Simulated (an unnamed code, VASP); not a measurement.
**AsP in VASP and in the unnamed code**

```
P As
1.0
     3.42372    0.00000    0.00000
    -1.71186    2.96503    0.00000
     0.00000    0.00000   28.00000
P As
1 1
Direct
  0.33333 0.66667 0.52364
  0.66667 0.33333 0.47636
```

Alike in both runs: functional PBE; dispersion D3(BJ); k mesh 9 × 9 × 1; occupations gaussian, width 0.1 eV; no spin polarisation.

The unnamed code relaxed the structure, and its values are those at the end. VASP's run is a single point on that final structure, the one shown.

|  | VASP | unnamed code |
| --- | --- | --- |
| version | VASP 6.6.1 | unnamed code |
| potentials or method | VASP PAW PBE potentials, release 64 (P, As) | scalar-relativistic, plane waves, PAW |
| plane-wave cutoff (eV) | 400 | 420 |
| valence electrons in the cell | 10 | 20 |

|  | VASP | unnamed code | unnamed code less VASP |
| --- | --- | --- | --- |
| gap on the k mesh at the Fermi level (eV) | 1.77 | 1.77 | -0.004 |
| least direct gap on the mesh (eV) | 2.35 | 2.35 | -0.003 |
| rms of the force components (eV/Å) | 0.018 | 0.000 | -0.0178 |

VASP's potentials hold 10 valence electrons a cell and the unnamed code's 20, so a difference there can come from the potentials and not from the codes.

Cost of the runs:

- unnamed code: 28 s of wall time on 1 thread of an Intel Xeon Platinum 8559C (Emerald Rapids), started by `dft run input.yaml --threads 1 --pin off --max-ram 3072MiB --backend cpu --events-out ev --progress --plain --runs-dir out`.

Each time is that of a single run on a shared host, so it is rough. The unnamed code's time covers its whole relaxation, of 8 steps. The unnamed code was a development build.
